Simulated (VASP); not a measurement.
# GaN (Fm-3m) in VASP: G0W0 quasiparticle levels with r2SCAN

Aim: the G0W0 quasiparticle levels of GaN with r2SCAN.

Everything below comes from runs of VASP 6.6.1. Logs are shortened: lines on timing, memory, paths and dates and some standing lists are left out, and cuts for length are marked.

## (1) The cell of the first run

It takes space group Fm-3m (No. 225, cubic). Conventional cell: a = 4.217 Å, b = 4.217 Å, c = 4.217 Å, α = 90.00°, β = 90.00°, γ = 90.00°. Ga (site symmetry m-3m) has 6 N at 2.11 Å within 2.8 Å. Within 2.8 Å of N (site symmetry m-3m) lie 6 Ga at 2.11 Å.

## (2) G0W0 quasiparticle levels, r2SCAN

Input file POSCAR:

```
GaN
1.0
    0.0000000000      2.1085152350      2.1085152350
    2.1085152350      0.0000000000      2.1085152350
    2.1085152350      2.1085152350      0.0000000000
Ga N
1 1
Direct
    0.0000000000      0.0000000000      0.0000000000
    0.5000000000      0.5000000000      0.5000000000
```

Input file INCAR.step1:

```
ALGO = Normal ; EDIFF = 1E-8
ENCUT = 500 ; ISMEAR = 0
LASPH = True ; LCHARG = False
LMIXTAU = True ; LREAL = False
LWAVE = True ; METAGGA = R2SCAN
NELM = 100 ; PREC = Accurate
SIGMA = 0.01
```

Input file INCAR.step2:

```
ALGO = Exact ; EDIFF = 1E-8
ENCUT = 500 ; ISMEAR = 0
ISTART = 1 ; LASPH = True
LCHARG = False ; LMIXTAU = True
LOPTICS = True ; LREAL = False
LWAVE = True ; METAGGA = R2SCAN
NBANDS = 39 ; NELM = 1
PREC = Accurate ; SIGMA = 0.01
```

Input file INCAR.step3:

```
ALGO = EVGW0 ; EDIFF = 1E-8
ENCUT = 500 ; ENCUTGW = 200.0
ISMEAR = 0 ; ISTART = 1
LASPH = True ; LCHARG = False
LMIXTAU = True ; LREAL = False
LWAVE = False ; METAGGA = R2SCAN
NBANDS = 39 ; NBANDSGW = 17
NELMGW = 1 ; NOMEGA = 96
OMEGAMAX = 20 ; PREC = Accurate
PRECFOCK = Fast ; SIGMA = 0.01
```

Input file KPOINTS:

```
k-points
0
Gamma
  6 6 6
```

Potentials or basis: VASP PAW PBE potentials, release 64 (Ga_d_GW, N_GW).

On the command line:

```console
$ cat potpaw_PBE.64/Ga_d_GW/POTCAR potpaw_PBE.64/N_GW/POTCAR > POTCAR
$ cp INCAR.step1 INCAR
$ mpirun -np 1 vasp_std > vasp.out
$ cp INCAR.step2 INCAR
$ mpirun -np 1 vasp_std > vasp.out
$ cp INCAR.step3 INCAR
$ mpirun -np 1 vasp_std > vasp.out
```

OUTCAR:

```text
EDIFF = 1E-8
   ENCUT = 500
   ENCUTGW = 200.0
   ISMEAR = 0
   ISTART = 1
   LASPH = True
   LREAL = False
   METAGGA = R2SCAN
   NELMGW = 1
   PREC = Accurate
   PRECFOCK = Fast

 ion  position               nearest neighbor table
   1  0.000  0.000  0.000-   2 2.11   2 2.11   2 2.11   2 2.11   2 2.11   2 2.11
   2  0.500  0.500  0.500-   1 2.11   1 2.11   1 2.11   1 2.11   1 2.11   1 2.11

  LATTYP: Found a face centered cubic cell.
 ALAT       =     4.2170304700

  Lattice vectors:

 A1 = (   0.0000000000,   2.1085152350,   2.1085152350)
 A2 = (   2.1085152350,   0.0000000000,   2.1085152350)
 A3 = (   2.1085152350,   2.1085152350,   0.0000000000)

Analysis of symmetry for initial positions (statically):
=====================================================================
 Subroutine PRICEL returns:
 Original cell was already a primitive cell.

 Routine SETGRP: Setting up the symmetry group for a
 face centered cubic supercell.

 Subroutine GETGRP returns: Found 48 space group operations
 (whereof 48 operations were pure point group operations)
 out of a pool of 48 trial point group operations.

The static configuration has the point symmetry O_h .

Analysis of symmetry for dynamics (positions and initial velocities):
=====================================================================
 Subroutine PRICEL returns:
 Original cell was already a primitive cell.

 Routine SETGRP: Setting up the symmetry group for a
 face centered cubic supercell.

 Subroutine GETGRP returns: Found 48 space group operations
 (whereof 48 operations were pure point group operations)
 out of a pool of 48 trial point group operations.

The dynamic configuration has the point symmetry O_h .

 Subroutine INISYM returns: Found 48 space group operations
 (whereof 48 operations are pure point group operations),
 and found     1 'primitive' translations

----------------------------------------------------------------------------------------

                                     Primitive cell

  volume of cell :      18.7482

  direct lattice vectors                    reciprocal lattice vectors
     0.000000000  2.108515235  2.108515235    -0.237133691  0.237133691  0.237133691
     2.108515235  0.000000000  2.108515235     0.237133691 -0.237133691  0.237133691
     2.108515235  2.108515235  0.000000000     0.237133691  0.237133691 -0.237133691

  length of vectors
     2.981890842  2.981890842  2.981890842     0.410727601  0.410727601  0.410727601

  position of ions in fractional coordinates (direct lattice)
     0.000000000  0.000000000  0.000000000
     0.500000000  0.500000000  0.500000000

  ion indices of the primitive-cell ions
   primitive index   ion index
                 1           1
                 2           2

----------------------------------------------------------------------------------------

 KPOINTS: k-points

Automatic generation of k-mesh.
 Grid dimensions read from file:
 generate k-points for:    6    6    6

 Generating k-lattice:

  Cartesian coordinates                     Fractional coordinates (reciprocal lattice)
    -0.039522282  0.039522282  0.039522282     0.166666667  0.000000000  0.000000000
     0.039522282 -0.039522282  0.039522282     0.000000000  0.166666667  0.000000000
     0.039522282  0.039522282 -0.039522282     0.000000000  0.000000000  0.166666667

  Length of vectors
     0.068454600  0.068454600  0.068454600

  Shift w.r.t. Gamma in fractional coordinates (k-lattice)
     0.000000000  0.000000000  0.000000000

 Subroutine IBZKPT returns following result:
 ===========================================

 Found     16 irreducible k-points:

 Following reciprocal coordinates:
            Coordinates               Weight
  0.000000  0.000000  0.000000      1.000000
  0.166667  0.000000  0.000000      8.000000
  0.333333  0.000000  0.000000      8.000000
  0.500000  0.000000  0.000000      4.000000
  0.166667  0.166667  0.000000      6.000000
  0.333333  0.166667  0.000000     24.000000
[... 8 lines left out ...]
 -0.333333  0.333333  0.166667     24.000000
 -0.333333  0.500000  0.166667     12.000000
   k-points           NKPTS =     16   k-points in BZ     NKDIM =    216   number of bands    NBANDS=     39
   number of dos      NEDOS =    301   number of ions     NIONS =      2
   total plane-waves  NPLWV =  13824
   dimension x,y,z NGX =    24 NGY =   24 NGZ =   24
   dimension x,y,z NGXF=    48 NGYF=   48 NGZF=   48
   ions per type =               1   1
   NGX,Y,Z   is equivalent  to a cutoff of  13.38, 13.38, 13.38 a.u.
   NGXF,Y,Z  is equivalent  to a cutoff of  26.76, 26.76, 26.76 a.u.
 SYSTEM =  unknown system
   PREC   = accura    normal or accurate (medium, high low for compatibility)
   ISTART =      1    job   : 0-new  1-cont  2-samecut
   ICHARG =      0    charge: 1-file 2-atom 10-const
   ISPIN  =      1    spin polarized calculation?
   LNONCOLLINEAR =      F non collinear calculations
   LSORBIT =      F    spin-orbit coupling
   LASPH  =      T    aspherical Exc in radial PAW
   ENCUT  =  500.0 eV  36.75 Ry    6.06 a.u.   5.44  5.44  5.44*2*pi/ulx,y,z
   NELM   =     60;   NELMIN=  2; NELMDL=  0     # of ELM steps
   EDIFF  = 0.1E-07   stopping-criterion for ELM
   LREAL  =      F    real-space projection
   EDIFFG = 0.1E-06   stopping-criterion for IOM
   NSW    =      0    number of steps for IOM
   IBRION =     -1    ionic relax: 0-MD 1-quasi-New 2-CG
   NFREE  =      0    steps in history (QN), initial steepest desc. (CG)
   ISIF   =      0    stress and relaxation
   ISYM   =      3    0-nonsym 1-usesym 2-fastsym
   POTIM  = 0.5000    time-step for ionic-motion
   TEBEG  =    0.0;   TEEND  =   0.0 temperature during run
   PSTRESS=    0.0 pullay stress
   NELECT =      18.0000    total number of electrons
   NUPDOWN=      -1.0000    fix difference up-down
   EMIN   =  10.00;   EMAX   =-10.00  energy-range for DOS
   EFERMI =   0.00;   METHOD = LEGACY
   ISMEAR =     0;   SIGMA  =   0.01  broadening in eV -4-tet -1-fermi 0-gaus
   EFERMI_NEDOS =   21; number of points for ismear=-14 and -15
   IALGO  =     38    algorithm
   IMIX   =      4    mixing-type and parameters
     AMIX     =   0.40;   BMIX     =  1.00
     AMIX_MAG =   1.60;   BMIX_MAG =  1.00
  volume/ion in A,a.u.               =       9.37        63.26
  Fermi-wavevector in a.u.,A,eV,Ry     =   1.615024  3.051952 35.488101  2.608302
  Thomas-Fermi vector in A             =   2.709838
   LORBIT       =      0    0 simple, 1 ext, 2 COOP (PROOUT), +10 PAW based schemes
   METAGGA = R2SCAN    functional components
   LHFCALC =     T    Hartree Fock is set to
   PRECFOCK=fast      Normal, Fast or Accurate (Low or Medium for compatibility)
   ENCUT4O =  -1.0   cutoff for four orbital integrals eV
   NKREDX  =     1    reduce k-point grid by
   NKREDY  =     1    reduce k-point grid by
   NKREDZ  =     1    reduce k-point grid by
   AEXX    =    1.0000 exact exchange contribution
   HFSCREEN=    0.0000 screening length (either q_TF or 0.3 A-1)
   HFSCREENC=   0.0000 screening length for correlation (either q_TF or 0.3 A-1)
   ENCUTFOCK=  -1.0 apply spherical cutoff to Coloumb kernel
   IVDW    =     0    specifies the selected vdW correction
   LEPSILON=     F    determine dielectric tensor
   LRPA    =     F    only Hartree local field effects (RPA)
   LRPAFORCE           =     F    calculate RPA forces
   ENCUTGW             = 200.0    cutoff for response function in eV
   ENCUTGWSOFT         = 160.0    soft cutoff for Coulomb kernel in GW response function in eV
   ENCUTLF             =  -1.0    cutoff for local field effects
   NELMGW              =     1    number of iterations in solving QP/BSE equation
   NELMHF              =     1    number of iterations in the inner HF iteration
   NKREDLFX            =     1    NKREDLFY  =   1   NKREDLFZ  =   1
 non-spin polarized calculation
 Gauss-broadening in eV      SIGMA  =   0.01
  energy-cutoff  :      500.00
  volume of cell :       18.75
 maximum number of plane-waves:       531
 NGX is ok and might be reduce to    24
  NGX = 14; NGY = 14; NGZ = 14
   NGX = 11   NGY = 11   NGZ = 11
 maximum number of plane-waves:       129

 QP shifts <psi_nk| G(iteration)W_0 |psi_nk>: iteration 1
 for sc-GW calculations column KS-energies equals QP-energies in previous step
 and V_xc(KS)=  KS-energies - (<T + V_ion + V_H > + <T+V_H+V_ion>^1  + <V_x>^1)

 k-point   1 :       0.0000    0.0000    0.0000
  band No.  KS-energies  QP-energies   sigma(KS)   V_xc(KS)     V^pw_x(r,r')   Z            occupation Imag(sigma)

      1     -10.5929     -10.6418     -15.8617     -15.7905     -24.6496       0.6875       2.0000       1.2949
      2      -6.9284      -9.1563     -25.6400     -22.6565     -35.1207       0.7467       2.0000       0.1390
      3      -6.9284      -9.1563     -25.6400     -22.6565     -35.1207       0.7467       2.0000       0.1390
      4      -6.9284      -9.1563     -25.6400     -22.6565     -35.1207       0.7467       2.0000       0.1390
      5      -6.8572      -9.0973     -25.8837     -22.8848     -35.5824       0.7470       2.0000       0.1877
      6      -6.8572      -9.0973     -25.8837     -22.8848     -35.5824       0.7470       2.0000       0.1877
[... 9 lines left out ...]
     16      24.5312      25.0409     -11.1972     -11.8562      -4.4122       0.7735       0.0000      -0.4910
     17      24.7749      24.5708      -8.5797      -8.3230      -2.5093       0.7953       0.0000      -0.2482

 k-point   2 :       0.1667    0.0000    0.0000
  band No.  KS-energies  QP-energies   sigma(KS)   V_xc(KS)     V^pw_x(r,r')   Z            occupation Imag(sigma)

      1     -10.0551     -10.0854     -16.0011     -15.9567     -24.6902       0.6836       2.0000       1.2400
      2      -6.9485      -9.1645     -25.5662     -22.5969     -35.0366       0.7463       2.0000       0.1442
      3      -6.9401      -9.1562     -25.6845     -22.7139     -35.2813       0.7460       2.0000       0.1716
      4      -6.9401      -9.1562     -25.6845     -22.7139     -35.2813       0.7460       2.0000       0.1716
      5      -6.8569      -9.0918     -25.7959     -22.8063     -35.3839       0.7475       2.0000       0.1616
      6      -6.8569      -9.0918     -25.7959     -22.8063     -35.3839       0.7475       2.0000       0.1616
[... 9 lines left out ...]
     16      24.9127      25.4008     -11.1534     -11.7631      -5.5888       0.8005       0.0000      -0.3105
     17      30.3330      30.4108      -9.8716      -9.9689      -3.4998       0.8001       0.0000      -0.6422

 k-point   3 :       0.3333    0.0000    0.0000
  band No.  KS-energies  QP-energies   sigma(KS)   V_xc(KS)     V^pw_x(r,r')   Z            occupation Imag(sigma)
[... 253 lines left out ...]
      1      -8.4789      -9.4873     -21.4097     -19.9934     -30.7088       0.7120       2.0000       0.6271
      2      -7.0115      -9.1818     -25.4396     -22.5242     -35.0138       0.7445       2.0000       0.1916
      3      -6.9245      -9.1192     -25.5616     -22.6191     -35.1180       0.7459       2.0000       0.1768
      4      -6.8992      -9.1040     -25.5262     -22.5749     -34.9852       0.7471       2.0000       0.1514
      5      -6.6849      -8.9336     -25.9503     -22.9507     -35.4855       0.7497       2.0000       0.1399
      6      -4.9728      -5.9494     -22.1919     -20.8858     -30.8902       0.7477       2.0000       0.5351
[... 9 lines left out ...]
     16      34.6802      35.0462     -10.3642     -10.8131      -3.6682       0.8152       0.0000      -1.0717
     17      36.1800      36.9400     -11.1050     -12.0195      -4.6298       0.8310       0.0000      -1.1409

 k-point  16 :      -0.3333    0.5000    0.1667
  band No.  KS-energies  QP-energies   sigma(KS)   V_xc(KS)     V^pw_x(r,r')   Z            occupation Imag(sigma)

      1      -8.7195      -9.7475     -21.5034     -20.0443     -30.8845       0.7046       2.0000       0.6096
      2      -7.0199      -9.2231     -25.4045     -22.4481     -34.8453       0.7452       2.0000       0.1477
      3      -6.8827      -9.0827     -25.7655     -22.8154     -35.4730       0.7457       2.0000       0.2035
      4      -6.7982      -9.0204     -25.7046     -22.7319     -35.1935       0.7475       2.0000       0.1474
      5      -6.6493      -8.9018     -25.9942     -22.9928     -35.5333       0.7505       2.0000       0.1388
      6      -4.2536      -5.1656     -22.5356     -21.3180     -31.1732       0.7490       2.0000       0.5076
[... 9 lines left out ...]
     16      35.9509      36.8372     -12.5867     -13.6613      -5.9628       0.8248       0.0000      -1.4066
     17      38.1673      38.8678     -12.5738     -13.4149      -5.0881       0.8329       0.0000      -1.7785
```

Run time: 2.8 min. Hardware: 1 thread of Intel Xeon 6975P-C (Granite Rapids), shared host; peak memory 0.31 GiB.

What came out:

| Quantity | Value |
| --- | --- |
| Quasiparticle gap | 1.79 eV |
| Least direct quasiparticle gap | 4.16 eV |
| Band gap of the starting levels on the mesh | 1.13 eV |
| Least direct gap of the starting levels on the mesh | 3.39 eV |

Caveat: the k points lie up to 0.43 Å⁻¹ apart; bands, screening cutoff and mesh are small and nothing is extrapolated, so the quasiparticle values aren't converged; the structure was generated, so it needn't be the stable form of GaN.
